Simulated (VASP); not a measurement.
Bi, 1 atom in the cell. Symmetry: P4/mmm, No. 123, tetragonal system. Conventional cell: a = 3.272 Å, b = 3.272 Å, c = 3.283 Å, α = 90.00°, β = 90.00°, γ = 90.00°. Within 4.3 Å of Bi (site symmetry 4/mmm) lie 6 Bi at 3.27 to 3.28 Å. This isn't the form of Bi at room conditions, which is rhombohedral.

```yaml
Program: VASP 6.6.1
Task: single point
Functional: r2SCAN
Potentials_or_basis: VASP PAW PBE potentials, release 64 (Bi_d)
Cutoff: 520 eV
k_mesh: 18 × 18 × 16
Occupations: gaussian, width 0.1 eV
Spin: no spin polarisation
Dipole_correction: no
Further_INCAR_settings: ALGO = Normal; EDIFF = 1e-06; NBANDS = 14
```

Potentials or basis: VASP PAW PBE potentials, release 64 (Bi_d).

The run is started by

```bash
$ cat potpaw_PBE.64/Bi_d/POTCAR > POTCAR
$ cp INCAR.step1 INCAR
$ mpirun -np 1 vasp_std > vasp.out
$ cp INCAR.step2 INCAR
$ mpirun -np 1 vasp_std > vasp.out
```

Hardware: 1 thread of Oxide Virtual Turin-like Processor, with other jobs on the host.

Q: How long does it take, and how much memory?

A: It took 5.8 min on 1 thread of Oxide Virtual Turin-like Processor, on a shared host, peak memory 0.29 GiB. Counts: k points 495.
